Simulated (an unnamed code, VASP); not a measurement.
Two plane-wave programs on AlN

```xyz
4
Lattice="3.1135 0.0000 0.0000 0.0000 4.4032 0.0000 0.0000 0.0000 3.1135" Properties=species:S:1:pos:R:3 pbc="T T T"
Al    0.0000    0.0000    0.0000
Al    1.5568    2.2016    1.5568
N     0.0000    1.1008    1.5568
N     1.5568    3.3024    0.0000
```

Alike in both runs: task single point; functional PBE; k mesh 8 × 6 × 8; occupations gaussian, width 0.02 eV; non-collinear spin, spin-orbit coupling.

|  | VASP | unnamed code |
| --- | --- | --- |
| version | VASP 6.6.1 | unnamed code |
| potentials or method | VASP PAW PBE potentials, release 64 (Al, N) | plane waves, PAW |
| plane-wave cutoff (eV) | 600 | 420 |
| valence electrons in the cell | 16 | 16 |

|  | VASP | unnamed code | unnamed code less VASP |
| --- | --- | --- | --- |
| pressure (GPa) | -0.4 | 0.0 | +0.41 |

With one functional, cell and mesh, what is left measures potentials, basis and numerics.

How long it took:

|  | VASP | unnamed code |
| --- | --- | --- |
| wall time | not given | 6.8 s |
| run on | 1 core | 4 threads |
| processor | virtual AMD Turin | Intel Xeon Platinum 8259CL (Skylake/Cascade Lake) |
| launch command | `mpirun -np 1 vasp_ncl > vasp.out` | `dft run input.yaml --threads 4 --pin off --max-ram 10240MiB --backend cpu --events-out ev --progress --plain --runs-dir out` |

Each time is that of a single run on a host shared with other jobs, which can slow it. A time includes anything else that the run computed. The unnamed code was a development build. These times show the scale of the cost.
